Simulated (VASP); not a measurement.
# TaSb (CsCl type) (Pm-3m) in VASP: a series of runs

The runs below take TaSb (CsCl type) through single point, with PBE.

Program: VASP 6.6.1. These are calculated values, not measurements. Logs are shortened: lines on timing, memory, paths and dates and some standing lists are left out, and cuts for length are marked.

## (1) The cell of the first run

It takes space group Pm-3m (No. 221, cubic). Conventional cell: a = 3.124 Å, b = 3.124 Å, c = 3.124 Å, α = 90.00°, β = 90.00°, γ = 90.00°. Ta (site symmetry m-3m) has 8 Sb at 2.71 Å and 6 Ta at 3.12 Å within 3.6 Å. Sb (site symmetry m-3m) has 8 Ta at 2.71 Å and 6 Sb at 3.12 Å within 3.6 Å.

## (2) Single point, PBE

File INCAR:

```
SYSTEM = TaSb
PREC     = Accurate       ! precision mode
ENCUT    = 520            ! plane-wave cutoff, eV
EDIFF    = 1E-6           ! SCF threshold, eV
ISMEAR   = -1             ! smearing method
SIGMA    = 0.05           ! smearing width, eV
LREAL    = .FALSE.        ! projectors in reciprocal space
LASPH    = .TRUE.         ! aspherical terms in the spheres
NELM     = 60             ! most SCF steps
ALGO     = Normal         ! electronic algorithm
ISIF     = 2              ! what is computed and relaxed
LWAVE    = .FALSE.        ! write WAVECAR
LCHARG   = .FALSE.        ! write CHGCAR
GGA      = PE             ! functional
NBANDS   = 15             ! bands
```

File KPOINTS:

```
Automatic mesh
0
G
  13 13 13
  0 0 0
```

File POSCAR:

```
TaSb
1.0
    3.1243660782      0.0000000000      0.0000000000
    0.0000000000      3.1243660782      0.0000000000
    0.0000000000      0.0000000000      3.1243660782
Ta Sb
1 1
Direct
    0.0000000000      0.0000000000      0.0000000000
    0.5000000000      0.5000000000      0.5000000000
```

Potentials or basis: VASP PAW PBE potentials, release 64 (Ta_pv, Sb).

On the command line:

```bash
$ cat potpaw_PBE.64/Ta_pv/POTCAR potpaw_PBE.64/Sb/POTCAR > POTCAR
$ mpirun -np 1 vasp_std > vasp.out
```

OUTCAR:

```text
SYSTEM = TaSb
   PREC = Accurate
   ENCUT = 520
   EDIFF = 1E-6
   ISMEAR = -1
   LREAL = .FALSE.
   LASPH = .TRUE.
   NELM = 60
   ISIF = 2
   GGA = PE

 ion  position               nearest neighbor table
   1  0.000  0.000  0.000-   2 2.71   2 2.71   2 2.71   2 2.71   2 2.71   2 2.71   2 2.71   2 2.71

   2  0.500  0.500  0.500-   1 2.71   1 2.71   1 2.71   1 2.71   1 2.71   1 2.71   1 2.71   1 2.71

  LATTYP: Found a simple cubic cell.
 ALAT       =     3.1243660782

  Lattice vectors:

 A1 = (   3.1243660782,   0.0000000000,   0.0000000000)
 A2 = (   0.0000000000,   3.1243660782,   0.0000000000)
 A3 = (   0.0000000000,   0.0000000000,   3.1243660782)

Analysis of symmetry for initial positions (statically):
=====================================================================
 Subroutine PRICEL returns:
 Original cell was already a primitive cell.

 Routine SETGRP: Setting up the symmetry group for a
 simple cubic supercell.

 Subroutine GETGRP returns: Found 48 space group operations
 (whereof 48 operations were pure point group operations)
 out of a pool of 48 trial point group operations.

The static configuration has the point symmetry O_h .

Analysis of symmetry for dynamics (positions and initial velocities):
=====================================================================
 Subroutine PRICEL returns:
 Original cell was already a primitive cell.

 Routine SETGRP: Setting up the symmetry group for a
 simple cubic supercell.

 Subroutine GETGRP returns: Found 48 space group operations
 (whereof 48 operations were pure point group operations)
 out of a pool of 48 trial point group operations.

The dynamic configuration has the point symmetry O_h .

 Subroutine INISYM returns: Found 48 space group operations
 (whereof 48 operations are pure point group operations),
 and found     1 'primitive' translations

----------------------------------------------------------------------------------------

                                     Primitive cell

  volume of cell :      30.4990

  direct lattice vectors                    reciprocal lattice vectors
     3.124366078  0.000000000  0.000000000     0.320064927  0.000000000  0.000000000
     0.000000000  3.124366078  0.000000000     0.000000000  0.320064927  0.000000000
     0.000000000  0.000000000  3.124366078     0.000000000  0.000000000  0.320064927

  length of vectors
     3.124366078  3.124366078  3.124366078     0.320064927  0.320064927  0.320064927

  position of ions in fractional coordinates (direct lattice)
     0.000000000  0.000000000  0.000000000
     0.500000000  0.500000000  0.500000000

  ion indices of the primitive-cell ions
   primitive index   ion index
                 1           1
                 2           2

----------------------------------------------------------------------------------------

 KPOINTS: Automatic mesh

Automatic generation of k-mesh.
 Grid dimensions read from file:
 generate k-points for:   13   13   13

 Generating k-lattice:

  Cartesian coordinates                     Fractional coordinates (reciprocal lattice)
     0.024620379  0.000000000  0.000000000     0.076923077  0.000000000  0.000000000
     0.000000000  0.024620379  0.000000000     0.000000000  0.076923077  0.000000000
     0.000000000  0.000000000  0.024620379     0.000000000  0.000000000  0.076923077

  Length of vectors
     0.024620379  0.024620379  0.024620379

  Shift w.r.t. Gamma in fractional coordinates (k-lattice)
     0.000000000  0.000000000  0.000000000

 Subroutine IBZKPT returns following result:
 ===========================================

 Found     84 irreducible k-points:

 Following reciprocal coordinates:
            Coordinates               Weight
  0.000000  0.000000  0.000000      1.000000
  0.076923  0.000000  0.000000      6.000000
  0.153846  0.000000  0.000000      6.000000
  0.230769  0.000000  0.000000      6.000000
  0.307692  0.000000  0.000000      6.000000
  0.384615  0.000000  0.000000      6.000000
[... 16 lines left out ...]
  0.307692  0.307692  0.000000     12.000000
  0.384615  0.307692  0.000000     24.000000
 [... further k-points ...]
   k-points           NKPTS =     84   k-points in BZ     NKDIM =     84   number of bands    NBANDS=     15
   number of dos      NEDOS =    301   number of ions     NIONS =      2
   total plane-waves  NPLWV =  13824
   dimension x,y,z NGX =    24 NGY =   24 NGZ =   24
   dimension x,y,z NGXF=    48 NGYF=   48 NGZF=   48
   ions per type =               1   1
   NGX,Y,Z   is equivalent  to a cutoff of  12.77, 12.77, 12.77 a.u.
   NGXF,Y,Z  is equivalent  to a cutoff of  25.54, 25.54, 25.54 a.u.
 SYSTEM =  TaSb
   PREC   = accura    normal or accurate (medium, high low for compatibility)
   ISTART =      0    job   : 0-new  1-cont  2-samecut
   ICHARG =      2    charge: 1-file 2-atom 10-const
   ISPIN  =      1    spin polarized calculation?
   LNONCOLLINEAR =      F non collinear calculations
   LSORBIT =      F    spin-orbit coupling
   LASPH  =      T    aspherical Exc in radial PAW
   ENCUT  =  520.0 eV  38.22 Ry    6.18 a.u.   5.81  5.81  5.81*2*pi/ulx,y,z
   NELM   =     60;   NELMIN=  2; NELMDL= -5     # of ELM steps
   EDIFF  = 0.1E-05   stopping-criterion for ELM
   LREAL  =      F    real-space projection
   EDIFFG = 0.1E-04   stopping-criterion for IOM
   NSW    =      0    number of steps for IOM
   IBRION =     -1    ionic relax: 0-MD 1-quasi-New 2-CG
   NFREE  =      0    steps in history (QN), initial steepest desc. (CG)
   ISIF   =      2    stress and relaxation
   ISYM   =      2    0-nonsym 1-usesym 2-fastsym
   POTIM  = 0.5000    time-step for ionic-motion
   TEBEG  =    0.0;   TEEND  =   0.0 temperature during run
   PSTRESS=    0.0 pullay stress
   NELECT =      16.0000    total number of electrons
   NUPDOWN=      -1.0000    fix difference up-down
   EMIN   =  10.00;   EMAX   =-10.00  energy-range for DOS
   EFERMI =   0.00;   METHOD = LEGACY
   ISMEAR =    -1;   SIGMA  =   0.05  broadening in eV -4-tet -1-fermi 0-gaus
   EFERMI_NEDOS =   21; number of points for ismear=-14 and -15
   IALGO  =     38    algorithm
   IMIX   =      4    mixing-type and parameters
     AMIX     =   0.40;   BMIX     =  1.00
     AMIX_MAG =   1.60;   BMIX_MAG =  1.00
  volume/ion in A,a.u.               =      15.25       102.91
  Fermi-wavevector in a.u.,A,eV,Ry     =   1.320341  2.495083 23.719056  1.743301
  Thomas-Fermi vector in A             =   2.450175
   LORBIT       =      0    0 simple, 1 ext, 2 COOP (PROOUT), +10 PAW based schemes
   GGA     = PE    functional components
   LHFCALC =     F    Hartree Fock is set to
   AEXX    =    0.0000 exact exchange contribution
   IVDW    =     0    specifies the selected vdW correction
   LEPSILON=     F    determine dielectric tensor
   LRPA    =     F    only Hartree local field effects (RPA)
 non-spin polarized calculation
  energy-cutoff  :      520.00
  volume of cell :       30.50
 maximum number of plane-waves:       840
 NGX is ok and might be reduce to    24

 number of electron      16.0000002 magnetization

 Free energy of the ion-electron system (eV)
  ---------------------------------------------------
  ext. energy  EPLUGINS =         0.00000000
  ---------------------------------------------------
  free energy    TOTEN  =       -13.99058760 eV

  energy without entropy =      -13.98289982  energy(sigma->0) =      -13.98674371

 E-fermi :  12.6849     XC(G=0): -13.2014

 val. band max:       12.6784151201   @ k =   0.4615   0.3077   0.2308
 cond. band min:      12.6862188596   @ k =   0.3077   0.3077   0.2308
 fundamental gap:      0.0078037395
 Fermi energy:        12.6848983139

 k-point     1 :       0.0000    0.0000    0.0000
  band No.  band energies     occupation
      1     -21.4913      2.00000
      2     -21.4913      2.00000
      3     -21.4913      2.00000
      4      -2.3969      2.00000
      5       9.0932      2.00000
      6       9.0932      2.00000
      7      13.8019      0.00000
      8      13.8019      0.00000
      9      13.8019      0.00000
     10      15.0581      0.00000
     11      15.0581      0.00000
     12      15.0581      0.00000
     13      20.7408      0.00000
     14      23.7145      0.00000
     15      23.7145      0.00000

 k-point     2 :       0.0769    0.0000    0.0000
  band No.  band energies     occupation
      1     -21.5184      2.00000
      2     -21.4880      2.00000
      3     -21.4880      2.00000
      4      -2.2738      2.00000
      5       8.9692      2.00000
      6       9.1299      2.00000
      7      13.2000      0.00007
      8      13.2000      0.00007
      9      13.5478      0.00000
     10      15.0590      0.00000
     11      15.7251      0.00000
     12      15.7251      0.00000
     13      21.2011      0.00000
     14      22.9141      0.00000
     15      23.9318      0.00000

 k-point     3 :       0.1538    0.0000    0.0000
  band No.  band energies     occupation
      1     -21.5929      2.00000
      2     -21.4790      2.00000
      3     -21.4790      2.00000
      4      -1.9114      2.00000
      5       8.4432      2.00000
      6       9.2351      2.00000
      7      12.3168      1.99873
      8      12.3168      1.99873
      9      13.2953      0.00001
     10      15.0614      0.00000
     11      16.8153      0.00000
     12      16.8153      0.00000
     13      21.6212      0.00000
     14      21.9532      0.00000
     15      24.8427      0.00000
[... 343 lines left out ...]
 k-point    23 :       0.3077    0.3077    0.0000
  band No.  band energies     occupation
      1     -21.7615      2.00000
      2     -21.7450      2.00000
      3     -21.4285      2.00000
      4       0.6947      2.00000
      5       6.3761      2.00000
      6       7.8902      2.00000
      7      10.8434      2.00000
      8      11.5810      2.00000
      9      13.3632      0.00000
     10      15.8711      0.00000
     11      16.6578      0.00000
     12      19.8343      0.00000
     13      19.9260      0.00000
     14      23.2866      0.00000
     15      24.4770      0.00000

 k-point    24 :       0.3846    0.3077    0.0000
  band No.  band energies     occupation
      1     -21.8379      2.00000
      2     -21.7381      2.00000
      3     -21.4214      2.00000
      4       1.1864      2.00000
      5       5.8921      2.00000
      6       7.9683      2.00000
      7      10.6627      2.00000
      8      11.6503      2.00000
      9      13.2834      0.00001
     10      16.3447      0.00000
     11      17.0879      0.00000
     12      19.2969      0.00000
     13      19.3875      0.00000
     14      22.3019      0.00000
     15      24.9396      0.00000

 [... further k-points ...]
[... 5 lines left out ...]
  --------------------------------------------------------------------------------------
  -------------------------------------------------------------------------------------
  Total       13.6169215     13.6169215     13.6169215     -0.0000000     -0.0000000     -0.0000000
  in kB      715.3256098    715.3256098    715.3256098     -0.0000000     -0.0000000     -0.0000000
  external PRESSURE =     715.3256098 kB  Pullay stress =       0.0000000 kB

 VOLUME and BASIS-vectors are now :
 -----------------------------------------------------------------------------
  energy-cutoff  :      520.00
  volume of cell :       30.50
      direct lattice vectors                 reciprocal lattice vectors
     3.124366078  0.000000000  0.000000000     0.320064927  0.000000000  0.000000000
     0.000000000  3.124366078  0.000000000     0.000000000  0.320064927  0.000000000
     0.000000000  0.000000000  3.124366078     0.000000000  0.000000000  0.320064927

 POSITION                                       TOTAL-FORCE (eV/Angst)
 -----------------------------------------------------------------------------------
      0.00000      0.00000      0.00000         0.000000      0.000000      0.000000
      1.56218      1.56218      1.56218         0.000000      0.000000      0.000000
 -----------------------------------------------------------------------------------
    total drift:                               -0.000000      0.000000      0.000000

  FREE ENERGIE OF THE ION-ELECTRON SYSTEM (eV)
  ---------------------------------------------------
  free  energy   TOTEN  =       -13.9905876016 eV

  energy  without entropy=      -13.9828998207  energy(sigma->0) =      -13.98674371
```

Wall time 15 s (1 thread of Intel Xeon (Emerald Rapids), shared host); peak memory 0.17 GiB.

Results:

```
Free energy            : -13.9906 eV
Pressure               : 71.5 GPa
Band gap on the k mesh : zero (bands 8 and 9 overlap by 3.31 eV)
```

Caveat: the cell stands under pressure; spin-orbit coupling is left out, which moves the levels of the heavy elements.

## (3) Single point, PBE

File INCAR:

```
PREC     = Accurate       # precision mode
ENCUT    = 520            # plane-wave cutoff, eV
EDIFF    = 1E-6           # SCF threshold, eV
ISMEAR   = -1             # smearing method
SIGMA    = 0.05           # smearing width, eV
LREAL    = False          # projectors in reciprocal space
LASPH    = True           # aspherical terms in the spheres
NELM     = 100            # most SCF steps
ALGO     = Normal         # electronic algorithm
ISIF     = 2              # what is computed and relaxed
LWAVE    = False          # write WAVECAR
LCHARG   = False          # write CHGCAR
GGA      = PE             # functional
NBANDS   = 15             # bands
```

File KPOINTS:

```
regular mesh
0
Gamma
  13 13 13
```

File POSCAR:

```
TaSb
1.0
    3.1234450931      0.0000000000      0.0000000000
    0.0000000000      3.1234450931      0.0000000000
    0.0000000000      0.0000000000      3.1234450931
Ta Sb
1 1
Direct
    0.0000000000      0.0000000000      0.0000000000
    0.5000000000      0.5000000000      0.5000000000
```

Potentials or basis: VASP PAW PBE potentials, release 64 (Ta_pv, Sb).

On the command line:

```bash
$ cat potpaw_PBE.64/Ta_pv/POTCAR potpaw_PBE.64/Sb/POTCAR > POTCAR
$ mpirun -np 1 vasp_std > vasp.out
```

Run time: 15 s. Hardware: 1 thread of Intel Xeon 8481C, shared host; peak memory 0.17 GiB.

The run converged. Its results:

```
Free energy            : -13.9785 eV
Pressure               : 71.9 GPa
Band gap on the k mesh : zero (bands 8 and 9 overlap by 3.32 eV)
```

Levels at points of the mesh, in eV from the Fermi level:
```tsv
k point	band 6	band 7	band 8	band 9	band 10	band 11
(0.00, 0.00, 0.00)	-3.60	1.12	1.12	1.12	2.38	2.38
```

Caveat: the cell stands under pressure; spin-orbit coupling is left out, which moves the levels of the heavy elements.
